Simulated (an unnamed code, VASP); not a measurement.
Two plane-wave programs on Ge

```
Ge
1.0
     2.64664    0.00000    0.00000
     0.00000    2.64664    0.00000
     0.00000    0.00000    2.64664
Ge
1
Direct
  0.00000 0.00000 0.00000
```

Alike in both runs: functional LDA; k mesh 11 × 11 × 11; occupations fermi-dirac, width 0.1 eV; no spin polarisation.

The unnamed code relaxed the structure, and its values are those at the end. VASP's run is a single point on that final structure, the one shown.

```csv
,VASP,unnamed code
version,VASP 6.6.1,unnamed code
potentials or method,"VASP PAW LDA potentials, release 64 (Ge_d), cutoff 520 eV","plane waves (420 eV) with PAW, scalar-relativistic"
valence electrons in the cell,14,14
```

```tsv
	VASP	unnamed code	unnamed code less VASP
pressure (GPa)	0.0	0.0	-0.05
```

LDA's correlation is that of Perdew and Zunger in VASP and of Perdew and Wang (1992) in the unnamed code.

Run times:

|  | unnamed code | VASP |
| --- | --- | --- |
| wall time | 2.5 s | not given |
| run on | 2 threads | 1 core |
| processor | Arm Neoverse V1 | Intel Xeon 6975P-C |
| launch command | `dft run input.yaml --threads 2 --pin off --max-ram 5120MiB --backend cpu --events-out ev --progress --plain --runs-dir out` | `mpirun -np 1 vasp_std > vasp.out` |

Each time is that of a single run on a shared host, so it is rough. The unnamed code's time covers its whole relaxation, of 5 steps. The unnamed code was a development build.
